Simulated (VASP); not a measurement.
Input of a VASP 6.6.1 run:

Contents of INCAR:

```
PREC = Accurate ; ENCUT = 500
EDIFF = 1E-6 ; ISMEAR = -1
SIGMA = 0.1 ; LREAL = F
LASPH = T ; NELM = 120
ALGO = Normal ; ISIF = 2
LWAVE = F ; LCHARG = F
GGA = PE ; IVDW = 12
NBANDS = 12 ; GGA_COMPAT = F
```

The input KPOINTS:

```
Automatic mesh
0
Gamma
  12 12 12
```

File POSCAR:

```
Ta
1.0
   -1.6421962911      1.6421962911      1.6421962911
    1.6421962911     -1.6421962911      1.6421962911
    1.6421962911      1.6421962911     -1.6421962911
Ta
1
Direct
    0.0000000000      0.0000000000      0.0000000000
```

Potentials or basis: VASP PAW PBE potentials, release 64 (Ta_pv).

Run with:

```console
$ cat potpaw_PBE.64/Ta_pv/POTCAR > POTCAR
$ mpirun -np 1 vasp_std > vasp.out
```

Problem. What does it give for the pressure?

Solution. 0.1 GPa.

Problem. What does it give for the band gap on the k mesh?

Solution. Zero (an odd number of electrons rules out a gap without spin polarisation).

Caveat: spin-orbit coupling is left out, which moves the levels of the heavy elements.

Time and hardware: the PBE+D3(BJ) single point behind this took 20 s of wall time on one MPI rank of Intel Xeon 8259CL. The host was shared with other jobs, which can slow a run.
